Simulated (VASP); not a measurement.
Wanted: the native input for a VASP 6.6.1 run.

| Item | Value |
| --- | --- |
| Task | single point |
| Functional | PBE |
| Potentials or basis | VASP PAW PBE potentials, release 64 (B, Ru_pv) |
| Cutoff | 500 eV |
| k mesh | 4 × 4 × 4 |
| Occupations | gaussian, width 0.2 eV |
| Spin | no spin polarisation |
| Dipole correction | no |
| Further INCAR settings | ALGO = Normal; EDIFF = 1e-06; NBANDS = 38 |

The structure of B5Ru3 lies in POSCAR:

```
B5Ru3
1.0
    0.0000000000      3.8947399688      3.8947399688
    3.8947399688      0.0000000000      3.8947399688
    3.8947399688      3.8947399688      0.0000000000
B Ru
5 3
Direct
    0.1370110285      0.1370110285      0.1370110285
    0.1370110285      0.1370110285      0.5889669146
    0.1370110285      0.5889669146      0.1370110285
    0.5889669146      0.1370110285      0.1370110285
    0.2500000000      0.2500000000      0.2500000000
    0.7500000000      0.7500000000      0.7500000000
    0.5000000000      0.5000000000      0.5000000000
    0.0000000000      0.0000000000      0.0000000000
```

The cell was generated, and may not be a known phase.

One way to write it, as run:

INCAR

```
SYSTEM = B5Ru3
  PREC = Accurate
  ENCUT = 500
  EDIFF = 1E-6
  ISMEAR = 0
  SIGMA = 0.2
  LREAL = .False.
  LASPH = .True.
  NELM = 120
  ALGO = Normal
  ISIF = 2
  LWAVE = .False.
  LCHARG = .True.
  GGA = PE
  LELF = .True.
  LVHAR = .True.
  NBANDS = 38
  GGA_COMPAT = .False.
```

KPOINTS

```
regular mesh
0
Gamma
  4 4 4
  0 0 0
```

Potentials or basis: VASP PAW PBE potentials, release 64 (B, Ru_pv).

Launch:

```console
$ cat potpaw_PBE.64/B/POTCAR potpaw_PBE.64/Ru_pv/POTCAR > POTCAR
$ mpirun -np 1 vasp_std > vasp.out
```

Results of the run:

| Item | Value |
| --- | --- |
| Pressure | 0.4 GPa |
| Largest force | 0.025 eV/Å |
| Band gap on the k mesh | zero (an odd number of electrons rules out a gap without spin polarisation) |

Caveat: an odd number of electrons without spin polarisation forces a metal; a magnetic or distorted state may lie lower.

Run time: 56 s on 1 thread of Intel Xeon 8481C, with other jobs on the host, peak memory 0.24 GiB.
